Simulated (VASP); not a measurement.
Input of a VASP 6.6.1 run:

The input POSCAR:

```
Al3Cu2
1.0
    4.0919516368      0.0000000000      0.0000000000
   -2.0459758184      3.5437340685      0.0000000000
    0.0000000000      0.0000000000      4.9927787000
Al Cu
3 2
Direct
    0.0000000000      0.0000000000      0.0000000000
    0.3333333333      0.6666666667      0.3499253500
    0.6666666667      0.3333333333      0.6500746500
    0.3333333333      0.6666666667      0.8395121300
    0.6666666667      0.3333333333      0.1604878700
```

Contents of INCAR.step1:

```
PREC     = Accurate       # precision mode
ENCUT    = 520            # plane-wave cutoff, eV
ISMEAR   = 0              # smearing method
SIGMA    = 0.2            # smearing width, eV
LREAL    = F              # projectors in reciprocal space
LASPH    = T              # aspherical terms in the spheres
NELM     = 100            # most SCF steps
NBANDS   = 24             # bands
GGA      = PE             # functional
ALGO     = Normal         # electronic algorithm
EDIFF    = 1E-4           # SCF threshold, eV
LWAVE    = T              # write WAVECAR
LCHARG   = F              # write CHGCAR
```

The input INCAR.step2:

```
PREC     = Accurate       # precision mode
ENCUT    = 520            # plane-wave cutoff, eV
EDIFF    = 1E-7           # SCF threshold, eV
ISMEAR   = 0              # smearing method
SIGMA    = 0.2            # smearing width, eV
LREAL    = F              # projectors in reciprocal space
LASPH    = T              # aspherical terms in the spheres
NELM     = 100            # most SCF steps
ALGO     = Normal         # electronic algorithm
ISIF     = 2              # what is computed and relaxed
LWAVE    = F              # write WAVECAR
LCHARG   = F              # write CHGCAR
METAGGA  = R2SCAN         # meta-GGA
LMIXTAU  = T            
NBANDS   = 24             # bands
ISTART   = 1
```

KPOINTS

```
regular mesh
0
Gamma
  6 6 4
```

Potentials or basis: VASP PAW PBE potentials, release 64 (Al, Cu).

Launch:

```console
$ cat potpaw_PBE.64/Al/POTCAR potpaw_PBE.64/Cu/POTCAR > POTCAR
$ cp INCAR.step1 INCAR
$ mpirun -np 1 vasp_std > vasp.out
$ cp INCAR.step2 INCAR
$ mpirun -np 1 vasp_std > vasp.out
```

**Question.** Predict the pressure.

**Answer.** 0.4 GPa.

**Question.** What does it give for the band gap on the k mesh?

**Answer.** Zero (an odd number of electrons rules out a gap without spin polarisation).

Stress tensor (GPa, compression positive):
```
0.08 0.00 0.00
0.00 0.08 0.00
0.00 0.00 1.04
```

Caveat: the PAW data sets were made with another functional, which shifts forces and pressure a little.

Timing: the r2SCAN single point behind this (5 atoms in its input) needed 2 min (wall time) on one MPI rank of AMD EPYC 9R45 (Zen 5). The host was shared with other jobs.
